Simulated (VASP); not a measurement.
Wanted: the native input for a VASP 6.6.1 run.

```
Task                   : single point
Functional             : PBE
Potentials or basis    : VASP PAW PBE potentials, release 64 (Co)
Cutoff                 : 520 eV
k mesh                 : 15 × 15 × 8
Occupations            : gaussian, width 1 eV
Spin                   : no spin polarisation
Dipole correction      : no
Further INCAR settings : ALGO = Normal; EDIFF = 1e-07; NBANDS = 16
```

The structure of Co lies in POSCAR:

```
Co
1.0
    2.4583936733      0.0000000000      0.0000000000
   -1.2291968366      2.1290313736      0.0000000000
    0.0000000000      0.0000000000      3.9606917934
Co
2
Direct
    0.3333333333      0.6666666667      0.2500000000
    0.6666666667      0.3333333333      0.7500000000
```

The input as run:

INCAR

```
SYSTEM = Co
PREC     = Accurate       ! precision mode
ENCUT    = 520            ! plane-wave cutoff, eV
EDIFF    = 1E-7           ! SCF threshold, eV
ISMEAR   = 0              ! smearing method
SIGMA    = 1.0            ! smearing width, eV
LREAL    = .False.        ! projectors in reciprocal space
LASPH    = .True.         ! aspherical terms in the spheres
NELM     = 80             ! most SCF steps
ALGO     = Normal         ! electronic algorithm
ISIF     = 2              ! what is computed and relaxed
LWAVE    = .False.        ! write WAVECAR
LCHARG   = .False.        ! write CHGCAR
GGA      = PE             ! functional
NBANDS   = 16             ! bands
```

KPOINTS

```
Automatic mesh
0
Gamma
  15 15 8
  0 0 0
```

Potentials or basis: VASP PAW PBE potentials, release 64 (Co).

Run with:

```console
$ cat potpaw_PBE.64/Co/POTCAR > POTCAR
$ mpirun -np 1 vasp_std > vasp.out
```

It gave:

```json
{"Pressure": "6.9 GPa", "Band gap on the k mesh": "zero (band 9 reaches 11.29 eV, above the bottom of band 10 at 9.73 eV)"}
```

Caveat: the run has no spin polarisation.

It took 36 s on 1 thread of Intel(R) Xeon(R) Platinum 8259CL CPU @ 2.50GHz (Skylake/Cascade Lake) (shared host), peak memory 0.15 GiB.
